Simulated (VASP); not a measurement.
# Sb in VASP: a series of runs, part 2 of 2

VASP 6.6.1. The steps go on from the part before.

### 3 Single point, PBEsol

INCAR reads:

```
SYSTEM = Sb
PREC     = Accurate       ! precision mode
ENCUT    = 500            ! plane-wave cutoff, eV
EDIFF    = 1E-6           ! SCF threshold, eV
ISMEAR   = 0              ! smearing method
SIGMA    = 0.05           ! smearing width, eV
LREAL    = .False.        ! projectors in reciprocal space
LASPH    = .True.         ! aspherical terms in the spheres
NELM     = 120            ! most SCF steps
ALGO     = Normal         ! electronic algorithm
ISIF     = 2              ! what is computed and relaxed
LWAVE    = .False.        ! write WAVECAR
LCHARG   = .False.        ! write CHGCAR
GGA      = PS             ! functional
NBANDS   = 12             ! bands
GGA_COMPAT= .False.
```

KPOINTS reads:

```
Automatic mesh
0
Gamma
  8 6 6
  0 0 0
```

POSCAR reads:

```
Sb
1.0
    3.1136459407      0.0000000000      0.0138999180
    0.0000000000      4.3180661938      0.0000000000
   -0.0191874872      0.0000000000      4.2820723026
Sb
2
Direct
    0.9999968228      0.7500000000      0.7530758299
    0.0000031772      0.2500000000      0.2469241701
```

Potentials or basis: VASP PAW PBE potentials, release 64 (Sb).

Command:

```console
$ cat potpaw_PBE.64/Sb/POTCAR > POTCAR
$ mpirun -np 1 vasp_std > vasp.out
```

OUTCAR:

```text
SYSTEM = Sb
   PREC = Accurate
   ENCUT = 500
   EDIFF = 1E-6
   ISMEAR = 0
   LREAL = .False.
   LASPH = .True.
   NELM = 120
   ISIF = 2
   GGA = PS

 ion  position               nearest neighbor table
   1  1.000  0.750  0.753-   2 3.02   2 3.02   2 3.06   2 3.06
   2  0.000  0.250  0.247-   1 3.02   1 3.02   1 3.06   1 3.06

  LATTYP: Found a simple monoclinic cell.
 ALAT       =     3.1136769665
 B/A-ratio  =     1.3868060946
 C/A-ratio  =     1.3752599698
 COS(beta)  =    -0.0000166943

  Lattice vectors:

 A1 = (   3.1136459407,   0.0000000000,   0.0138999180)
 A2 = (   0.0000000000,   4.3180661938,   0.0000000000)
 A3 = (  -0.0191874872,   0.0000000000,   4.2820723026)

Analysis of symmetry for initial positions (statically):
=====================================================================
 Subroutine PRICEL returns:
 Original cell was already a primitive cell.

 Routine SETGRP: Setting up the symmetry group for a
 simple monoclinic supercell.

 Subroutine GETGRP returns: Found  4 space group operations
 (whereof  2 operations were pure point group operations)
 out of a pool of  4 trial point group operations.

The static configuration has the point symmetry S_2 .
[... 170 lines left out ...]
 Fermi energy:         7.5467961766

 k-point     1 :       0.0000    0.0000    0.0000
  band No.  band energies     occupation
      1      -5.2464      2.00000
      2       0.2848      2.00000
      3       3.7244      2.00000
      4       3.8291      2.00000
      5       9.4475      0.00000
      6      10.3432      0.00000
      7      11.0060      0.00000
      8      11.0392      0.00000
      9      14.2049      0.00000
     10      14.5823      0.00000
     11      14.8239      0.00000
     12      15.8727      0.00000
[... 331 lines left out ...]
 k-point    24 :       0.3750    0.0000    0.1667
  band No.  band energies     occupation
      1      -3.2553      2.00000
      2       1.3896      2.00000
      3       2.9468      2.00000
      4       5.4750      2.00000
      5       5.8616      2.00000
      6       7.0279      2.00000
      7      11.2881      0.00000
      8      11.5810      0.00000
      9      12.0501      0.00000
     10      13.0392      0.00000
     11      13.2109      0.00000
     12      16.6984      0.00000

 [... further k-points ...]
[... 5 lines left out ...]
  --------------------------------------------------------------------------------------
  -------------------------------------------------------------------------------------
  Total        0.0413808      0.0538074      0.0553975      0.0000000      0.0000000      0.0000893
  in kB        1.1515632      1.4973770      1.5416269      0.0000000      0.0000000      0.0024863
  external PRESSURE =       1.3968557 kB  Pullay stress =       0.0000000 kB

 VOLUME and BASIS-vectors are now :
 -----------------------------------------------------------------------------
  energy-cutoff  :      500.00
  volume of cell :       57.57
      direct lattice vectors                 reciprocal lattice vectors
     3.113645941  0.000000000  0.013899918     0.321160471  0.000000000  0.001439084
     0.000000000  4.318066194  0.000000000     0.000000000  0.231585148  0.000000000
    -0.019187487  0.000000000  4.282072303    -0.001042510  0.000000000  0.233527116

 POSITION                                       TOTAL-FORCE (eV/Angst)
 -----------------------------------------------------------------------------------
      3.09919      3.23855      3.23863         0.000029      0.000000     -0.005577
     -0.00473      1.07952      1.05735        -0.000029      0.000000      0.005577
 -----------------------------------------------------------------------------------
    total drift:                               -0.000000      0.000000     -0.000000

  FREE ENERGIE OF THE ION-ELECTRON SYSTEM (eV)
  ---------------------------------------------------
  free  energy   TOTEN  =        -9.0470563537 eV

  energy  without entropy=       -9.0459153320  energy(sigma->0) =       -9.04648584
```

It took 26 s on 1 thread of Intel Xeon 8481C, shared host; peak memory 0.2 GiB.

Results:

```
Free energy            : -9.0471 eV
Pressure               : 0.1 GPa
Largest force          : 0.006 eV/Å
Band gap on the k mesh : zero (bands 5 and 6 overlap by 8.65 eV)
```

Forces on the atoms (eV/Å):
```
Sb   0.000  0.000 -0.006
Sb   0.000  0.000  0.006
```

Caveat: the PAW data sets were made with another functional, which shifts forces and pressure a little; spin-orbit coupling is left out, which moves the levels of the heavy elements.

### 4 Relaxation of cell and atoms, PBEsol

INCAR reads:

```
SYSTEM = Sb
  PREC = Accurate
  ENCUT = 500
  EDIFF = 1E-7
  ISMEAR = 0
  SIGMA = 0.05
  LREAL = .False.
  LASPH = .True.
  NELM = 120
  ALGO = Normal
  ISIF = 3
  LWAVE = .False.
  LCHARG = .False.
  GGA = PS
  IBRION = 2
  NSW = 80
  EDIFFG = -0.03
  GGA_COMPAT = .False.
  NELMIN = 4
```

KPOINTS reads:

```
regular mesh
0
Gamma
  8 6 6
  0 0 0
```

POSCAR reads:

```
Sb
1.0
    3.1224000000      0.0000000000      0.0000000000
    0.0000000000      4.3475200000      0.0000000000
   -0.0389100000      0.0000000000      4.4058500000
Sb
2
Direct
    0.9886100000      0.7500000000      0.7588300000
    0.0113900000      0.2500000000      0.2411700000
```

Command:

```console
$ cat potpaw_PBE.64/Sb/POTCAR > POTCAR
$ mpirun -np 1 vasp_std > vasp.out
```

It took 3.5 min on 1 thread of Intel Xeon 8481C, shared host; peak memory 0.2 GiB.

It converged, with:

| Quantity | Value |
| --- | --- |
| Free energy | -9.0467 eV |
| Relaxed volume | 28.82 Å³/atom |
| Relaxed cell | a = 3.115 Å, b = 4.321 Å, c = 4.282 Å, α = 90.00°, β = 89.80°, γ = 90.00° |
| Space group after relaxing (to 0.1 Å) | P4/nmm (No. 129) |
| Energy gained by relaxing | 10.3 meV/atom |
| Ionic steps | 10 |
| Pressure after relaxing | 0.1 GPa |
| Largest force after relaxing | 0.016 eV/Å |
| Band gap on the k mesh | zero (bands 5 and 6 overlap by 8.64 eV) |

Forces in eV/Å, atoms in the order of the input:
```
Sb   0.014  0.000 -0.008
Sb  -0.014  0.000  0.008
```

Stress tensor (GPa, compression positive):
```
 0.05  0.00 -0.09
 0.00  0.05  0.00
-0.09  0.00  0.08
```

Step by step:
```csv
step,energy change (eV),largest force (eV/Å),pressure (GPa),volume (Å³)
1,0.0000,0.0304,-2.07,59.81
2,-0.0114,0.1207,1.53,56.52
3,-0.0165,0.0840,0.14,57.66
4,-0.0181,0.0800,0.06,57.73
5,-0.0186,0.0695,-0.01,57.79
6,-0.0197,0.0466,-0.10,57.84
7,-0.0202,0.0134,-0.23,57.91
8,-0.0202,0.0178,-0.20,57.89
9,-0.0205,0.0155,0.21,57.50
10,-0.0206,0.0158,0.06,57.64
```

Final structure:
```
Sb
1.0
     3.11500    0.00000    0.01934
     0.00000    4.32100    0.00000
    -0.01192    0.00000    4.28204
Sb
2
Direct
  0.99078 0.75000 0.75328
  0.00922 0.25000 0.24672
```

Levels at points of the mesh, in eV from the Fermi level:
| k point | band 2 | band 3 | band 4 | band 5 | band 6 | band 7 | band 8 | band 9 |
| --- | --- | --- | --- | --- | --- | --- | --- | --- |
| (0.00, 0.00, 0.00) | -7.26 | -3.82 | -3.71 | 1.91 | 2.80 | 3.46 | 3.49 | 6.57 |
| (0.50, 0.00, 0.00) | -5.90 | -4.43 | -1.97 | -1.86 | -1.51 | 4.50 | 4.64 | 4.76 |
| (0.00, 0.50, 0.00) | -10.91 | -1.42 | -1.42 | -0.85 | -0.85 | 4.59 | 4.59 | 7.90 |
| (0.50, 0.50, 0.00) | -8.53 | -4.15 | -4.15 | 0.50 | 0.50 | 1.57 | 1.57 | 5.57 |
| (0.00, 0.00, 0.50) | -10.80 | -1.58 | -1.39 | -0.99 | -0.93 | 4.55 | 4.67 | 8.02 |
| (0.50, 0.00, 0.50) | -8.42 | -4.18 | -4.07 | 0.33 | 0.55 | 1.43 | 1.48 | 5.43 |
| (0.00, 0.50, 0.50) | -10.12 | -5.97 | -5.97 | 5.00 | 5.00 | 5.69 | 5.69 | 9.03 |
| (0.50, 0.50, 0.50) | -7.62 | -4.00 | -4.00 | -3.64 | -3.64 | 1.87 | 1.87 | 7.71 |

Caveat: the PAW data sets were made with another functional, which shifts forces and pressure a little; spin-orbit coupling is left out, which moves the levels of the heavy elements.

### 5 Overview

| task | cell | k mesh | gap on the mesh (eV) | pressure (GPa) | relaxed volume (Å³/atom) | largest force (eV/Å) |
| --- | --- | --- | --- | --- | --- | --- |
| relaxation of cell and atoms | relaxed from a = 3.160 Å, 1 atom, atomic positions A | 8 × 8 × 8 | none | 0.0 | 28.95 | - |
| single point | a = 3.114, b = 4.318, c = 4.282 Å, 2 atoms, atomic positions B | 8 × 6 × 6 | none | 0.1 | - | 0.01 |
| relaxation of cell and atoms | relaxed from a = 3.122, b = 4.348, c = 4.406 Å, angles 90.0, 90.5, 90.0°, 2 atoms, atomic positions C | 8 × 6 × 6 | none | 0.1 | 28.82 | 0.02 |

Alike in all rows: level PBEsol; potentials or basis VASP PAW PBE potentials, release 64 (Sb); no spin polarisation; cutoff (eV) 500; smearing gaussian 0.05 eV.

Caveats: the PAW data sets were made with another functional, which shifts forces and pressure a little; spin-orbit coupling is left out, which moves the levels of the heavy elements; an odd number of electrons without spin polarisation forces a metal (at least some runs); a magnetic or distorted state may lie lower (at least some runs).

Absolute energies hang on the potentials; compare differences alone.
